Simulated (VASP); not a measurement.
# Si11GeO24 (a cell with a defect) in VASP: notebook

Runs on Si11GeO24 (a cell with a defect). Level: PBE. Tasks: single point.

Program: VASP 6.6.1. These are calculated values, not measurements. Logs are shortened: lines on timing, memory, paths and dates and some standing lists are left out, and cuts for length are marked.

## (1) The cell of the first run

The cell holds a defect, 36 atoms: a = 7.454 Å, b = 7.454 Å, c = 10.042 Å, α = 70.32°, β = 70.32°, γ = 71.37°.

## (2) Single point, PBE

Input file INCAR:

```
SYSTEM = Si11GeO24
PREC = Accurate ; ENCUT = 520
EDIFF = 1E-6 ; ISMEAR = -1
SIGMA = 0.01 ; LREAL = Auto
LASPH = .TRUE. ; NELM = 120
ALGO = Normal ; ISIF = 2
LWAVE = .FALSE. ; LCHARG = .FALSE.
GGA = PE ; NELECT = 203.0
NBANDS = 125 ; GGA_COMPAT = .FALSE.
```

Input file KPOINTS:

```
Automatic mesh
0
Gamma
  1 1 1
  0.25 0.25 0.25
```

Input file POSCAR:

```
Si11GeO24
1.0
   -2.5104095144      4.3481568267      5.5092742089
    5.0208190287      0.0000000000      5.5092742089
    5.0208190287      8.6963136534      0.0000000000
Si O Ge
11 24 1
Direct
    0.4053909865      0.9037396429      0.0478387413
    0.9027579263      0.4457723807      0.2700886115
   -0.0032506132      0.0043268002      0.2654022181
    0.5048857693      0.4948426015      0.0119698077
    0.0893221831      0.5737855400      0.4518591415
    0.5976460732      0.0595080209      0.2026673669
    0.3989966287      0.9384872780      0.5379254600
    0.9065515813      0.4324847395      0.7809264887
   -0.0029790272      0.0074247147      0.7562052689
    0.1124083232      0.5739860307      0.9335433079
    0.5835496935      0.0659416939      0.7177669048
    0.0559231975      0.4900088258      0.3331189490
    0.5673495356      0.9595539337      0.0928354802
    0.0518919284      0.8144293099      0.3963024752
    0.5635449075      0.2940598250      0.1319554072
    0.1868551105      0.0148501120      0.1237344145
    0.6819116935      0.5689927264      0.3204542722
    0.3051157095      0.4715027115      0.4740300342
    0.8220197035      0.9764997531      0.2160852258
    0.4267046362      0.6679510978      0.0968114220
    0.9298283896      0.2049662905      0.3181306579
    0.4396774459      0.0203543988      0.3600554261
    0.9639272673      0.5123099605      0.0916287688
    0.0767880594      0.4813859359      0.8218060069
    0.5532840319      1.0011029299      0.5879006161
    0.0716345855      0.8123027282      0.8776238743
    0.5218996367      0.2977923567      0.7017887837
    0.1732241147      0.0463460331      0.6086072844
    0.6946371762      0.5313414168      0.8750011753
    0.3348384017      0.4845965385      0.9500189621
    0.8150489179      0.9749533683      0.7193278191
    0.4181419035      0.7058284888      0.5909643107
    0.9302374790      0.1954646878      0.8254191910
    0.4422720873     -0.0336277547      0.8719017072
    0.9212555432      0.5250909126      0.6071970140
    0.5195912624      0.4880531112      0.5179463258
```

Potentials or basis: VASP PAW PBE potentials, release 64 (Si, O, Ge_d).

On the command line:

```console
$ cat potpaw_PBE.64/Si/POTCAR potpaw_PBE.64/O/POTCAR potpaw_PBE.64/Ge_d/POTCAR > POTCAR
$ mpirun -np 1 vasp_std > vasp.out
```

OUTCAR:

```text
SYSTEM = Si11GeO24
   PREC = Accurate
   ENCUT = 520
   EDIFF = 1E-6
   ISMEAR = -1
   LREAL = Auto
   LASPH = .TRUE.
   NELM = 120
   ISIF = 2
   GGA = PE
   NELECT = 203.0

 ion  position               nearest neighbor table
   1  0.405  0.904  0.048-  34 1.62  16 1.63  20 1.63  13 1.63   4 3.01  11 3.09   6 3.10   3 3.13

   2  0.903  0.446  0.270-  17 1.61  23 1.63  12 1.64  21 1.66   5 3.15
   3  0.997  0.004  0.265-  14 1.62  21 1.63  19 1.63  16 1.64   5 3.11   6 3.12   1 3.13
   4  0.505  0.495  0.012-  15 1.61  30 1.62  29 1.63  20 1.63   1 3.01  10 3.11   8 3.12
   5  0.089  0.574  0.452-  18 1.60  12 1.64  14 1.65  35 1.65   8 3.07   3 3.11   2 3.15
   6  0.598  0.060  0.203-  22 1.62  15 1.62  19 1.62  13 1.63   1 3.10   3 3.12   7 3.13
   7  0.399  0.938  0.538-  32 1.61  22 1.64  25 1.64  28 1.64   9 3.07  11 3.12   6 3.13
   8  0.907  0.432  0.781-  35 1.62  29 1.63  24 1.63  33 1.64   5 3.07  10 3.09   9 3.10   4 3.12

   9  0.997  0.007  0.756-  31 1.63  28 1.63  26 1.63  33 1.63   7 3.07   8 3.10  11 3.11  10 3.12

  10  0.112  0.574  0.934-  23 1.61  30 1.62  24 1.63  26 1.63   8 3.09   4 3.11   9 3.12
  11  0.584  0.066  0.718-  27 1.61  25 1.64  34 1.64  31 1.64   1 3.09   9 3.11   7 3.12
  12  0.056  0.490  0.333-   5 1.64   2 1.64
  13  0.567  0.960  0.093-   1 1.63   6 1.63
  14  0.052  0.814  0.396-   3 1.62   5 1.65
  15  0.564  0.294  0.132-   4 1.61   6 1.62
  16  0.187  0.015  0.124-   1 1.63   3 1.64
  17  0.682  0.569  0.320-   2 1.61  36 1.95
[... 16 lines left out ...]
  34  0.442  0.966  0.872-   1 1.62  11 1.64
  35  0.921  0.525  0.607-   8 1.62   5 1.65
  36  0.520  0.488  0.518-  32 1.84  18 1.84  27 1.91  17 1.95

  LATTYP: Found a base centered monoclinic cell.
 ALAT       =    12.1085520585
 B/A-ratio  =     0.7181959999
 C/A-ratio  =     0.8293013078
 COS(beta)  =    -0.4146506539

  Lattice vectors:

 A1 = (   2.5104095144,  -4.3481568267,  -5.5092742089)
 A2 = (  -5.0208190287,   0.0000000000,  -5.5092742089)
 A3 = (   5.0208190287,   8.6963136534,   0.0000000000)

Analysis of symmetry for initial positions (statically):
=====================================================================
 Subroutine PRICEL returns:
 Original cell was already a primitive cell.

 Routine SETGRP: Setting up the symmetry group for a
 base centered monoclinic supercell.

 Subroutine GETGRP returns: Found  1 space group operations
 (whereof  1 operations were pure point group operations)
 out of a pool of  4 trial point group operations.

The static configuration has the point symmetry C_1 .

Analysis of symmetry for dynamics (positions and initial velocities):
=====================================================================
 Subroutine PRICEL returns:
 Original cell was already a primitive cell.

 Routine SETGRP: Setting up the symmetry group for a
 base centered monoclinic supercell.

 Subroutine GETGRP returns: Found  1 space group operations
 (whereof  1 operations were pure point group operations)
 out of a pool of  4 trial point group operations.

The dynamic configuration has the point symmetry C_1 .

 Subroutine INISYM returns: Found  1 space group operations
 (whereof  1 operations are pure point group operations),
 and found     1 'primitive' translations

----------------------------------------------------------------------------------------

                                     Primitive cell

  volume of cell :     481.0987

  direct lattice vectors                    reciprocal lattice vectors
    -2.510409514  4.348156827  5.509274209    -0.099585346  0.057495626  0.090756056
     5.020819029  0.000000000  5.509274209     0.099585346 -0.057495626  0.090756056
     5.020819029  8.696313653  0.000000000     0.049792673  0.086243439 -0.045378028

  length of vectors
     7.453906763  7.453906763 10.041638057     0.146491126  0.146491126  0.109436770

  position of ions in fractional coordinates (direct lattice)
     0.405390987  0.903739643  0.047838741
     0.902757926  0.445772381  0.270088612
[... 52 lines left out ...]
   NFREE  =      0    steps in history (QN), initial steepest desc. (CG)
   ISIF   =      2    stress and relaxation
   ISYM   =      2    0-nonsym 1-usesym 2-fastsym
   POTIM  = 0.5000    time-step for ionic-motion
   TEBEG  =    0.0;   TEEND  =   0.0 temperature during run
   PSTRESS=    0.0 pullay stress
   NELECT =     203.0000    total number of electrons
   NUPDOWN=      -1.0000    fix difference up-down
   EMIN   =  10.00;   EMAX   =-10.00  energy-range for DOS
   EFERMI =   0.00;   METHOD = LEGACY
   ISMEAR =    -1;   SIGMA  =   0.01  broadening in eV -4-tet -1-fermi 0-gaus
   EFERMI_NEDOS =   21; number of points for ismear=-14 and -15
   IALGO  =     38    algorithm
   IMIX   =      4    mixing-type and parameters
     AMIX     =   0.40;   BMIX     =  1.00
     AMIX_MAG =   1.60;   BMIX_MAG =  1.00
  volume/ion in A,a.u.               =      13.36        90.18
  Fermi-wavevector in a.u.,A,eV,Ry     =   1.227898  2.320390 20.513944  1.507732
  Thomas-Fermi vector in A             =   2.362844
   LORBIT       =      0    0 simple, 1 ext, 2 COOP (PROOUT), +10 PAW based schemes
   GGA     = PE    functional components
[... 5 lines left out ...]
 non-spin polarized calculation
  energy-cutoff  :      520.00
  volume of cell :      481.10
 maximum number of plane-waves:     12934
 NGX is ok and might be reduce to    56

 number of electron     202.9999989 magnetization

 Free energy of the ion-electron system (eV)
  ---------------------------------------------------
  ext. energy  EPLUGINS =         0.00000000
  ---------------------------------------------------
  free energy    TOTEN  =      -274.15738990 eV

  energy without entropy =     -274.14352695  energy(sigma->0) =     -274.15045842

 E-fermi :   4.9132     XC(G=0):  -9.0509

 val. band max:        1.0590316995   @ k =   0.2500   0.2500   0.2500
 cond. band min:       4.9131928657   @ k =   0.2500   0.2500   0.2500
 fundamental gap:      3.8541611662
 Fermi energy:         4.9131928657

 k-point     1 :       0.2500    0.2500    0.2500
  band No.  band energies     occupation
      1     -21.2330      2.00000
      2     -21.2202      2.00000
      3     -21.0840      2.00000
      4     -21.0580      2.00000
      5     -21.0449      2.00000
      6     -18.5812      2.00000
[... 105 lines left out ...]
    112       9.6673      0.00000
    113       9.7548      0.00000
 [bands above 113 left out]

------------------------ aborting loop because EDIFF is reached ----------------------------------------

  FORCE on cell =-STRESS in cart. coord.  units (eV):
  Direction    XX          YY          ZZ          XY          YZ          ZX
  --------------------------------------------------------------------------------------
  -------------------------------------------------------------------------------------
  Total        9.2531619     11.0825319     12.3646340     -0.8301271     -2.8435532     -1.6188032
  in kB       30.8153139     36.9075677     41.1772842     -2.7645283     -9.4697343     -5.3910145
  external PRESSURE =      36.3000553 kB  Pullay stress =       0.0000000 kB

 VOLUME and BASIS-vectors are now :
 -----------------------------------------------------------------------------
  energy-cutoff  :      520.00
  volume of cell :      481.10
      direct lattice vectors                 reciprocal lattice vectors
    -2.510409514  4.348156827  5.509274209    -0.099585346  0.057495626  0.090756056
     5.020819029  0.000000000  5.509274209     0.099585346 -0.057495626  0.090756056
     5.020819029  8.696313653  0.000000000     0.049792673  0.086243439 -0.045378028

 POSITION                                       TOTAL-FORCE (eV/Angst)
 -----------------------------------------------------------------------------------
      3.76001      2.17872      7.21236         0.011863     -0.003136     -0.000244
      1.32792      6.27411      7.42942        -0.070692      0.013299      0.018104
     -1.14799      6.64204      5.51520         0.004606      0.002828     -0.000541
      1.27714      2.29942      5.50778        -0.001679      0.014643     -0.004160
      4.92534      4.31790      3.65324         0.014062     -0.022918     -0.013149
     -0.18400      4.36112      3.62044        -0.012201     -0.002354      0.003903
[... 28 lines left out ...]
      3.37228      9.28614      7.96832        -0.007777     -0.000408      0.005165
      3.74655      6.76349      5.55139         0.018271     -0.017647     -0.013954
 -----------------------------------------------------------------------------------
    total drift:                                0.004733      0.019661     -0.008877

  FREE ENERGIE OF THE ION-ELECTRON SYSTEM (eV)
  ---------------------------------------------------
  free  energy   TOTEN  =      -274.1573898954 eV

  energy  without entropy=     -274.1435269518  energy(sigma->0) =     -274.15045842
```

Run time: 3 min. Hardware: 1 thread of Intel Xeon 8259CL, shared host; peak memory 0.53 GiB.

What came out:

| Property | Result |
| --- | --- |
| Free energy | -274.1574 eV |
| Largest force | 0.082 eV/Å |

Forces on the atoms (eV/Å):
```
Si   0.012 -0.003  0.000
Si  -0.071  0.013  0.018
Si   0.005  0.003 -0.001
Si  -0.002  0.015 -0.004
Si   0.014 -0.023 -0.013
Si  -0.012 -0.002  0.004
Si   0.030 -0.037  0.040
Si   0.012 -0.007  0.000
Si   0.004  0.016  0.004
Si  -0.016  0.000  0.005
Si  -0.065  0.003 -0.043
O    0.009 -0.010 -0.001
O    0.006 -0.007 -0.010
O   -0.012 -0.002 -0.013
O   -0.013 -0.004 -0.005
O   -0.007  0.012 -0.006
O    0.077 -0.022 -0.020
O   -0.022  0.057  0.042
O    0.007  0.004  0.006
O    0.004 -0.009  0.000
O    0.005 -0.013  0.017
O   -0.002  0.012  0.001
O    0.002  0.017 -0.005
O    0.012 -0.002 -0.003
O    0.010  0.002 -0.005
O   -0.008 -0.010 -0.008
O    0.053 -0.011  0.046
O   -0.001  0.006 -0.004
O    0.000  0.013 -0.006
O    0.017  0.005  0.003
O    0.012 -0.002 -0.005
O   -0.061  0.015 -0.044
O   -0.004 -0.010  0.003
O   -0.006 -0.002  0.016
O   -0.008  0.000  0.005
Ge   0.018 -0.018 -0.014
```

Caveat: the k points lie up to 0.92 Å⁻¹ apart, too coarse for converged energies and pressures of a metal; the cell carries a net charge on a neutralising background, which shifts energy and pressure; the cell is charged against a uniform background, so pressure and absolute levels hang on convention; an odd number of electrons without spin polarisation forces a metal; a magnetic or distorted state may lie lower.

[end of part 1 of 2]
